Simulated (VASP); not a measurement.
A run of VASP 6.6.1:

INCAR

```
SYSTEM = MnO
PREC = Accurate
ENCUT = 520
EDIFF = 1E-6
ISMEAR = 0
SIGMA = 0.05
LREAL = .False.
LASPH = .True.
NELM = 200
ALGO = Normal
ISIF = 2
LWAVE = .False.
LCHARG = .True.
ISPIN = 2
MAGMOM = 0.75 0.75 0 0
LORBIT = 11
LMAXMIX = 4
LDIPOL = .True.
IDIPOL = 3
DIPOL = 0.5 0.5 0.500
GGA = PE
IVDW = 12
LELF = .True.
LVHAR = .True.
LVACPOTAV = .True.
NBANDS = 31
GGA_COMPAT = .False.
NELMDL = -8
```

Contents of KPOINTS:

```
regular mesh
0
Gamma
  8 8 1
  0 0 0
```

The input POSCAR:

```
MnO
1.0
    3.2362983120      0.0000000000      0.0000000000
    0.0000000000      3.2362983120      0.0000000000
    0.0000000000      0.0000000000     20.1813674973
Mn O
2 2
Direct
    0.0000000000      0.0000000000      0.5000000000
    0.5000000000      0.5000000000      0.5000000000
    0.0000000000      0.5000000000      0.5540440953
    0.5000000000      0.0000000000      0.4459559047
```

Potentials or basis: VASP PAW PBE potentials, release 64 (Mn_pv, O).

Launch:

```console
$ cat potpaw_PBE.64/Mn_pv/POTCAR potpaw_PBE.64/O/POTCAR > POTCAR
$ mpirun -np 1 vasp_std > vasp.out
```

Hardware: 1 thread of Oxide Virtual Turin-like Processor, on a shared host.

Q: Estimate the wall time of this run.

A: It took 6.8 min on 1 thread of Oxide Virtual Turin-like Processor, with other jobs on the host, peak memory 0.4 GiB. Counts: scf iterations 32, k points 15.
